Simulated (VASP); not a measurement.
# In (I4/mmm) in VASP: further runs

The runs below take In through single point, with PBE.

Program: VASP 6.6.1. These are calculated values, not measurements. Logs are shortened: lines on timing, memory, paths and dates and some standing lists are left out, and cuts for length are marked.

**1. The cell of the first run**

It takes space group I4/mmm (No. 139, tetragonal). The conventional cell has a = 3.459 Å, b = 3.459 Å, c = 4.596 Å, α = 90.00°, β = 90.00°, γ = 90.00°. Within 4.4 Å of In (site symmetry 4/mmm) lie 12 In at 3.36 to 3.46 Å.

**2. Single point, PBE (27.49 Å³/atom)**

Input file INCAR:

```
SYSTEM = In
PREC     = Accurate       ! precision mode
ENCUT    = 520            ! plane-wave cutoff, eV
EDIFF    = 1E-6           ! SCF threshold, eV
ISMEAR   = 0              ! smearing method
SIGMA    = 0.15           ! smearing width, eV
LREAL    = .False.        ! projectors in reciprocal space
LASPH    = .True.         ! aspherical terms in the spheres
NELM     = 60             ! most SCF steps
ALGO     = Fast           ! electronic algorithm
ISIF     = 2              ! what is computed and relaxed
LWAVE    = .False.        ! write WAVECAR
LCHARG   = .False.        ! write CHGCAR
GGA      = PE             ! functional
NBANDS   = 12             ! bands
```

Input file KPOINTS:

```
Automatic mesh
0
Gamma
  20 20 20
  0 0 0
```

Input file POSCAR:

```
In
1.0
   -1.7295217305      1.7295217305      2.2978425712
    1.7295217305     -1.7295217305      2.2978425712
    1.7295217305      1.7295217305     -2.2978425712
In
1
Direct
    0.0000000000      0.0000000000      0.0000000000
```

Potentials or basis: VASP PAW PBE potentials, release 64 (In_d).

Launch:

```console
$ cat potpaw_PBE.64/In_d/POTCAR > POTCAR
$ mpirun -np 1 vasp_std > vasp.out
```

OUTCAR:

```text
SYSTEM = In
   PREC = Accurate
   ENCUT = 520
   EDIFF = 1E-6
   ISMEAR = 0
   LREAL = .False.
   LASPH = .True.
   NELM = 60
   ISIF = 2
   GGA = PE

 ion  position               nearest neighbor table
   1  0.000  0.000  0.000-

  LATTYP: Found a body centered tetragonal cell.
 ALAT       =     3.4590434610
 C/A-ratio  =     1.3286000000

  Lattice vectors:

 A1 = (  -1.7295217305,   1.7295217305,   2.2978425712)
 A2 = (   1.7295217305,  -1.7295217305,   2.2978425712)
 A3 = (   1.7295217305,   1.7295217305,  -2.2978425712)

Analysis of symmetry for initial positions (statically):
=====================================================================
 Subroutine PRICEL returns:
 Original cell was already a primitive cell.

 Routine SETGRP: Setting up the symmetry group for a
 body centered tetragonal supercell.

 Subroutine GETGRP returns: Found 16 space group operations
 (whereof 16 operations were pure point group operations)
 out of a pool of 16 trial point group operations.

The static configuration has the point symmetry D_4h.

Analysis of symmetry for dynamics (positions and initial velocities):
=====================================================================
 Subroutine PRICEL returns:
 Original cell was already a primitive cell.

 Routine SETGRP: Setting up the symmetry group for a
 body centered tetragonal supercell.

 Subroutine GETGRP returns: Found 16 space group operations
 (whereof 16 operations were pure point group operations)
 out of a pool of 16 trial point group operations.

The dynamic configuration has the point symmetry D_4h.

 Subroutine INISYM returns: Found 16 space group operations
 (whereof 16 operations are pure point group operations),
 and found     1 'primitive' translations

----------------------------------------------------------------------------------------

                                     Primitive cell

  volume of cell :      27.4936

  direct lattice vectors                    reciprocal lattice vectors
    -1.729521730  1.729521730  2.297842571     0.000000000  0.289097264  0.217595412
     1.729521730 -1.729521730  2.297842571     0.289097264  0.000000000  0.217595412
     1.729521730  1.729521730 -2.297842571     0.289097264  0.289097264  0.000000000

  length of vectors
     3.355975464  3.355975464  3.355975464     0.361835586  0.361835586  0.408845271

  position of ions in fractional coordinates (direct lattice)
     0.000000000  0.000000000  0.000000000

  ion indices of the primitive-cell ions
   primitive index   ion index
                 1           1

----------------------------------------------------------------------------------------

 KPOINTS: Automatic mesh

Automatic generation of k-mesh.
 Grid dimensions read from file:
 generate k-points for:   20   20   20

 Generating k-lattice:

  Cartesian coordinates                     Fractional coordinates (reciprocal lattice)
     0.000000000  0.014454863  0.010879771     0.050000000 -0.000000000  0.000000000
     0.014454863  0.000000000  0.010879771    -0.000000000  0.050000000  0.000000000
     0.014454863  0.014454863  0.000000000     0.000000000  0.000000000  0.050000000

  Length of vectors
     0.018091779  0.018091779  0.020442264

  Shift w.r.t. Gamma in fractional coordinates (k-lattice)
     0.000000000  0.000000000  0.000000000

 Subroutine IBZKPT returns following result:
 ===========================================

 Found    641 irreducible k-points:

 Following reciprocal coordinates:
            Coordinates               Weight
  0.000000  0.000000  0.000000      1.000000
  0.050000  0.000000  0.000000      8.000000
  0.100000  0.000000 -0.000000      8.000000
  0.150000  0.000000  0.000000      8.000000
  0.200000  0.000000 -0.000000      8.000000
  0.250000  0.000000  0.000000      8.000000
[... 16 lines left out ...]
 -0.400000  0.050000  0.000000     16.000000
 -0.350000  0.050000  0.000000     16.000000
 [... further k-points ...]
   k-points           NKPTS =    641   k-points in BZ     NKDIM =    641   number of bands    NBANDS=     12
   number of dos      NEDOS =    301   number of ions     NIONS =      1
   total plane-waves  NPLWV =  21952
   dimension x,y,z NGX =    28 NGY =   28 NGZ =   28
   dimension x,y,z NGXF=    56 NGYF=   56 NGZF=   56
   ions per type =               1
   NGX,Y,Z   is equivalent  to a cutoff of  13.87, 13.87, 13.87 a.u.
   NGXF,Y,Z  is equivalent  to a cutoff of  27.74, 27.74, 27.74 a.u.
 SYSTEM =  In
   PREC   = accura    normal or accurate (medium, high low for compatibility)
   ISTART =      0    job   : 0-new  1-cont  2-samecut
   ICHARG =      2    charge: 1-file 2-atom 10-const
   ISPIN  =      1    spin polarized calculation?
   LNONCOLLINEAR =      F non collinear calculations
   LSORBIT =      F    spin-orbit coupling
   LASPH  =      T    aspherical Exc in radial PAW
   ENCUT  =  520.0 eV  38.22 Ry    6.18 a.u.   6.24  6.24  6.24*2*pi/ulx,y,z
   NELM   =     60;   NELMIN=  2; NELMDL= -5     # of ELM steps
   EDIFF  = 0.1E-05   stopping-criterion for ELM
   LREAL  =      F    real-space projection
   EDIFFG = 0.1E-04   stopping-criterion for IOM
   NSW    =      0    number of steps for IOM
   IBRION =     -1    ionic relax: 0-MD 1-quasi-New 2-CG
   NFREE  =      0    steps in history (QN), initial steepest desc. (CG)
   ISIF   =      2    stress and relaxation
   ISYM   =      2    0-nonsym 1-usesym 2-fastsym
   POTIM  = 0.5000    time-step for ionic-motion
   TEBEG  =    0.0;   TEEND  =   0.0 temperature during run
   PSTRESS=    0.0 pullay stress
   NELECT =      13.0000    total number of electrons
   NUPDOWN=      -1.0000    fix difference up-down
   EMIN   =  10.00;   EMAX   =-10.00  energy-range for DOS
   EFERMI =   0.00;   METHOD = LEGACY
   ISMEAR =     0;   SIGMA  =   0.15  broadening in eV -4-tet -1-fermi 0-gaus
   EFERMI_NEDOS =   21; number of points for ismear=-14 and -15
   IALGO  =     68    algorithm
   IMIX   =      4    mixing-type and parameters
     AMIX     =   0.40;   BMIX     =  1.00
     AMIX_MAG =   1.60;   BMIX_MAG =  1.00
  volume/ion in A,a.u.               =      27.49       185.54
  Fermi-wavevector in a.u.,A,eV,Ry     =   1.275396  2.410150 22.131725  1.626636
  Thomas-Fermi vector in A             =   2.408111
   LORBIT       =      0    0 simple, 1 ext, 2 COOP (PROOUT), +10 PAW based schemes
   GGA     = PE    functional components
   LHFCALC =     F    Hartree Fock is set to
   AEXX    =    0.0000 exact exchange contribution
   IVDW    =     0    specifies the selected vdW correction
   LEPSILON=     F    determine dielectric tensor
   LRPA    =     F    only Hartree local field effects (RPA)
 non-spin polarized calculation
 RMM-DIIS sequential band-by-band and
 Gauss-broadening in eV      SIGMA  =   0.15
  energy-cutoff  :      520.00
  volume of cell :       27.49
 maximum number of plane-waves:       772
 NGX is ok and might be reduce to    28

 number of electron      12.9999996 magnetization

 Free energy of the ion-electron system (eV)
  ---------------------------------------------------
  ext. energy  EPLUGINS =         0.00000000
  ---------------------------------------------------
  free energy    TOTEN  =        -2.56164651 eV

  energy without entropy =       -2.55612201  energy(sigma->0) =       -2.55888426

 E-fermi :   6.9675     XC(G=0): -10.0197

 val. band max:        6.9631688122   @ k =   0.4500   0.3000   0.1000
 cond. band min:       6.9683790874   @ k =  -0.4000   0.5000   0.4000
 fundamental gap:      0.0052102752
 Fermi energy:         6.9675026516

 k-point     1 :       0.0000    0.0000    0.0000
  band No.  band energies     occupation
      1      -7.6386      2.00000
      2      -7.6386      2.00000
      3      -7.5688      2.00000
      4      -7.5037      2.00000
      5      -7.4339      2.00000
      6      -2.2362      2.00000
      7      17.0156      0.00000
      8      17.1732      0.00000
      9      17.1732      0.00000
     10      18.4280      0.00000
     11      20.5507      0.00000
     12      20.5682      0.00000

 k-point     2 :       0.0500    0.0000    0.0000
  band No.  band energies     occupation
      1      -7.6369      2.00000
      2      -7.6345      2.00000
      3      -7.5673      2.00000
      4      -7.5035      2.00000
      5      -7.4351      2.00000
      6      -2.1836      2.00000
      7      16.3934      0.00000
      8      17.0025      0.00000
      9      17.0445      0.00000
     10      18.2588      0.00000
     11      20.7396      0.00000
     12      20.7673      0.00000

 k-point     3 :       0.1000    0.0000   -0.0000
  band No.  band energies     occupation
      1      -7.6333      2.00000
      2      -7.6239      2.00000
      3      -7.5629      2.00000
      4      -7.5012      2.00000
      5      -7.4379      2.00000
      6      -2.0251      2.00000
      7      14.8948      0.00000
      8      16.7251      0.00000
      9      16.7986      0.00000
     10      18.1493      0.00000
     11      21.1455      0.00000
     12      21.2174      0.00000
[... 286 lines left out ...]
 k-point    23 :      -0.4000    0.0500    0.0000
  band No.  band energies     occupation
      1      -7.6561      2.00000
      2      -7.6277      2.00000
      3      -7.5620      2.00000
      4      -7.3749      2.00000
      5      -7.3505      2.00000
      6       0.9436      2.00000
      7       6.2293      2.00000
      8      14.4795      0.00000
      9      15.1556      0.00000
     10      17.4676      0.00000
     11      19.2564      0.00000
     12      19.5306      0.00000

 k-point    24 :      -0.3500    0.0500    0.0000
  band No.  band energies     occupation
      1      -7.6505      2.00000
      2      -7.6184      2.00000
      3      -7.5539      2.00000
      4      -7.4024      2.00000
      5      -7.3739      2.00000
      6       0.1763      2.00000
      7       7.5913      0.00000
      8      14.7037      0.00000
      9      15.3796      0.00000
     10      17.5439      0.00000
     11      19.2396      0.00000
     12      19.9096      0.00000

 [... further k-points ...]

------------------------ aborting loop because EDIFF is reached ----------------------------------------

  FORCE on cell =-STRESS in cart. coord.  units (eV):
  Direction    XX          YY          ZZ          XY          YZ          ZX
  --------------------------------------------------------------------------------------
  -------------------------------------------------------------------------------------
  Total       -0.0136663     -0.0136663      0.0116946      0.0000000      0.0000000      0.0000000
  in kB       -0.7963985     -0.7963985      0.6814959      0.0000000      0.0000000      0.0000000
  external PRESSURE =      -0.3037670 kB  Pullay stress =       0.0000000 kB

 VOLUME and BASIS-vectors are now :
 -----------------------------------------------------------------------------
  energy-cutoff  :      520.00
  volume of cell :       27.49
      direct lattice vectors                 reciprocal lattice vectors
    -1.729521730  1.729521730  2.297842571     0.000000000  0.289097264  0.217595412
     1.729521730 -1.729521730  2.297842571     0.289097264  0.000000000  0.217595412
     1.729521730  1.729521730 -2.297842571     0.289097264  0.289097264  0.000000000

 POSITION                                       TOTAL-FORCE (eV/Angst)
 -----------------------------------------------------------------------------------
      0.00000      0.00000      0.00000        -0.000000      0.000000      0.000000
 -----------------------------------------------------------------------------------
    total drift:                               -0.000000     -0.000000     -0.000000

  FREE ENERGIE OF THE ION-ELECTRON SYSTEM (eV)
  ---------------------------------------------------
  free  energy   TOTEN  =        -2.5616465088 eV

  energy  without entropy=       -2.5561220107  energy(sigma->0) =       -2.55888426
```

Run time: 3.1 min. Hardware: 1 thread of Intel Xeon Platinum 8488C (Sapphire Rapids), shared host; peak memory 0.32 GiB.

Results:

```yaml
Free_energy: -2.5616 eV
Pressure: 0.0 GPa
Band_gap_on_the_k_mesh: zero (an odd number of electrons rules out a gap without spin polarisation)
```

Caveat: spin-orbit coupling is left out, which moves the levels of the heavy elements.

**3. Single point, PBE (29.14 Å³/atom)**

This run uses another cell than the first one, of 29.14 Å³/atom.

INCAR, as its differences from that of step 2:

```diff
@@ -8,3 +8,3 @@
 LASPH    = .True.         ! aspherical terms in the spheres
-NELM     = 60             ! most SCF steps
+NELM     = 80             ! most SCF steps
 ALGO     = Fast           ! electronic algorithm
@@ -12,4 +12,6 @@
 LWAVE    = .False.        ! write WAVECAR
-LCHARG   = .False.        ! write CHGCAR
+LCHARG   = .True.         ! write CHGCAR
 GGA      = PE             ! functional
+LELF     = .True.         ! ELF
+LVHAR    = .True.       
 NBANDS   = 12             ! bands
```

Input file KPOINTS:

```
regular mesh
0
Gamma
  20 20 20
  0 0 0
```

Input file POSCAR:

```
In
1.0
   -1.7992184289      1.7992184289      2.2506423328
    1.7992184289     -1.7992184289      2.2506423328
    1.7992184289      1.7992184289     -2.2506423328
In
1
Direct
    0.0000000000      0.0000000000      0.0000000000
```

Potentials or basis: VASP PAW PBE potentials, release 64 (In_d).

Launch:

```console
$ cat potpaw_PBE.64/In_d/POTCAR > POTCAR
$ mpirun -np 1 vasp_std > vasp.out
```

Wall time 3.9 min (1 thread of Intel Xeon Platinum 8488C (Sapphire Rapids), shared host); peak memory 0.33 GiB.

It converged, with:

```yaml
Free_energy: -2.5504 eV
Pressure: -1.8 GPa
Band_gap_on_the_k_mesh: zero (an odd number of electrons rules out a gap without spin polarisation)
```

Stress tensor (GPa, compression positive):
```
-2.01  0.00  0.00
 0.00 -2.01  0.00
 0.00  0.00 -1.43
```

Levels at points of the mesh, in eV from the Fermi level:
| k point | band 2 | band 3 | band 4 | band 5 | band 6 | band 7 | band 8 | band 9 | band 10 | band 11 |
| --- | --- | --- | --- | --- | --- | --- | --- | --- | --- | --- |
| (0.00, 0.00, 0.00) | -14.56 | -14.46 | -14.45 | -14.35 | -8.82 | 9.51 | 9.79 | 9.79 | 11.46 | 13.19 |
| (0.50, 0.00, 0.00) | -14.57 | -14.47 | -14.31 | -14.26 | -4.21 | -2.89 | 6.73 | 8.05 | 10.84 | 10.93 |
| (0.50, 0.50, 0.00) | -14.61 | -14.30 | -14.30 | -14.22 | -2.89 | -2.22 | 4.12 | 4.77 | 7.54 | 7.78 |
| (0.50, 0.50, 0.50) | -14.62 | -14.29 | -14.25 | -14.25 | -1.05 | -1.00 | 2.83 | 2.83 | 5.74 | 6.38 |

Caveat: spin-orbit coupling is left out, which moves the levels of the heavy elements.

(Continued in part 2 of 2.)
